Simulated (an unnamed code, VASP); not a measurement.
**Two plane-wave programs on B3C**

```
CELL_PARAMETERS angstrom
3.01798 0.00000 0.00000
0.00000 3.01798 0.00000
0.00000 0.00000 2.72438
ATOMIC_POSITIONS crystal
B 0.00000 0.00000 0.50000
B 0.00000 0.50000 0.00000
B 0.50000 0.00000 0.00000
C 0.50000 0.50000 0.50000
```

Change from the starting cell: species swapped into the Fe3Pt type (P4/mmm, No. 123).

Alike in both runs: functional PBE; k mesh 5 × 5 × 7; occupations gaussian, width 0.2 eV; no spin polarisation.

The unnamed code relaxed the structure, and its values are those at the end. VASP's run is a single point on that final structure, the one shown.

|  | VASP | unnamed code |
| --- | --- | --- |
| version | VASP 6.6.1 | unnamed code |
| potentials or method | VASP PAW PBE potentials, release 64 (B, C), cutoff 600 eV | scalar-relativistic, plane waves, PAW |
| valence electrons in the cell | 13 | 13 |

|  | VASP | unnamed code | unnamed code less VASP |
| --- | --- | --- | --- |
| gap on the k mesh at the Fermi level (eV) | none | none | - |
| pressure (GPa) | -0.1 | 0.0 | +0.12 |

A gap of «none» marks a metal or a gap that the smearing closes.

The k mesh is coarse, so the values compare programs but aren't converged.

Run times:

- unnamed code: 35 s of wall time on 1 thread of an Intel Xeon at 2.5 GHz (Skylake/Cascade Lake), started by `dft run input.yaml --threads 1 --pin off --max-ram 2560MiB --backend cpu --events-out ev --progress --plain --runs-dir out`.

Each run was timed once on a shared host, so it is rough. The unnamed code's time covers its whole relaxation, of 12 steps. The unnamed code was a development build.
